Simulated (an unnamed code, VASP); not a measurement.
B3F2: VASP beside the unnamed code

```
B F
1.0
     2.55946    0.00000    0.00000
    -1.27973    2.21656    0.00000
     0.00000    0.00000   11.00087
B F
3 2
Direct
  0.00000 0.00000 0.00000
  0.33333 0.66667 0.45502
  0.66667 0.33333 0.54498
  0.33333 0.66667 0.33459
  0.66667 0.33333 0.66541
```

Alike in both runs: functional PBE; k mesh 18 × 18 × 4; occupations gaussian, width 0.1 eV; no spin polarisation.

The unnamed code relaxed the structure, and its values are those at the end. VASP's run is a single point on that final structure, the one shown.

|  | VASP | unnamed code |
| --- | --- | --- |
| version | VASP 6.6.1 | unnamed code |
| potentials or method | VASP PAW PBE potentials, release 64 (B, F) | scalar-relativistic, plane waves, PAW |
| plane-wave cutoff (eV) | 520 | 420 |
| valence electrons in the cell | 23 | 23 |

The unnamed code gave:

* gap on the k mesh at the Fermi level (eV): none
* pressure (GPa): 0.0
* rms of the force components (eV/Å): 0.000

Problem. Which values does VASP return?

Solution. gap on the k mesh at the Fermi level (eV): none; pressure (GPa): 0.4; rms of the force components (eV/Å): 0.151.

A gap of «none» marks a metal or a gap that the smearing closes. The functional is the same, so the differences come from potentials, cutoffs and numerics.

How long it took:

- unnamed code: 222 s of wall time on 1 thread of an Arm Neoverse V1, started by `dft run input.yaml --threads 1 --pin off --max-ram 2560MiB --backend cpu --events-out ev --progress --plain --runs-dir out`.

Each run was timed once on a host shared with other jobs, which can slow it. The unnamed code's time covers its whole relaxation, of 26 steps. The unnamed code was a development build.
